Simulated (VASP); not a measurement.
Wanted: the native input for a VASP 6.6.1 run.

```
Task                   : single point
Functional             : r2SCAN
Potentials or basis    : VASP PAW PBE potentials, release 64 (Al, Ga_d, N)
Cutoff                 : 520 eV
k mesh                 : 8 × 8 × 6
Occupations            : gaussian, width 0.02 eV
Spin                   : no spin polarisation
Dipole correction      : no
Further INCAR settings : ALGO = Normal; EDIFF = 1e-06; NBANDS = 21
```

AlGaN2:

```
CELL_PARAMETERS angstrom
2.95021 0.00000 0.00000
0.00000 3.12117 0.00000
0.00000 0.00000 4.56808
ATOMIC_POSITIONS crystal
Al 0.50000 0.50000 0.50361
Ga 0.00000 0.00000 0.00452
N 0.50000 0.00000 0.73581
N 0.00000 0.50000 0.25605
```

This cell differs from its parent crystal: uniaxial strain along a: -6.0 %, then relaxed in part.

These files were run (other wordings do the same):

POSCAR

```
AlGaN2
1.0
    2.9502148397      0.0000000000      0.0000000000
    0.0000000000      3.1211656565      0.0000000000
    0.0000000000      0.0000000000      4.5680773431
Al Ga N
1 1 2
Direct
    0.5000000000      0.5000000000      0.5036130400
    0.0000000000      0.0000000000      0.0045248705
    0.5000000000      0.0000000000      0.7358091126
    0.0000000000      0.5000000000      0.2560529769
```

INCAR.step1

```
SYSTEM = AlGaN2
PREC = Accurate
ENCUT = 520
ISMEAR = 0
SIGMA = 0.02
LREAL = .FALSE.
LASPH = .TRUE.
NELM = 100
NBANDS = 21
GGA = PE
ALGO = Normal
EDIFF = 1E-4
LWAVE = .TRUE.
LCHARG = .FALSE.
```

INCAR.step2

```
SYSTEM = AlGaN2
PREC = Accurate
ENCUT = 520
EDIFF = 1E-6
ISMEAR = 0
SIGMA = 0.02
LREAL = .FALSE.
LASPH = .TRUE.
NELM = 100
ALGO = Normal
ISIF = 2
LWAVE = .FALSE.
LCHARG = .FALSE.
METAGGA = R2SCAN
LMIXTAU = .TRUE.
NBANDS = 21
ISTART = 1
```

KPOINTS

```
regular mesh
0
G
  8 8 6
  0 0 0
```

Potentials or basis: VASP PAW PBE potentials, release 64 (Al, Ga_d, N).

Launch:

```console
$ cat potpaw_PBE.64/Al/POTCAR potpaw_PBE.64/Ga_d/POTCAR potpaw_PBE.64/N/POTCAR > POTCAR
$ cp INCAR.step1 INCAR
$ mpirun -np 1 vasp_std > vasp.out
$ cp INCAR.step2 INCAR
$ mpirun -np 1 vasp_std > vasp.out
```

Results of the run:

```yaml
Pressure: 7.8 GPa
Largest_force: 0.112 eV/Å
Band_gap_on_the_k_mesh: 3.16 eV
```

Caveat: the cell differs from its parent crystal (uniaxial strain along a: -6.0 %, then relaxed in part); the stress differs along the axes, from 0 to 23 GPa; the PAW data sets were made with another functional, which shifts forces and pressure a little.

Wall time 4.9 min on 1 thread of Intel Xeon 8259CL, with other jobs on the host, peak memory 0.22 GiB.
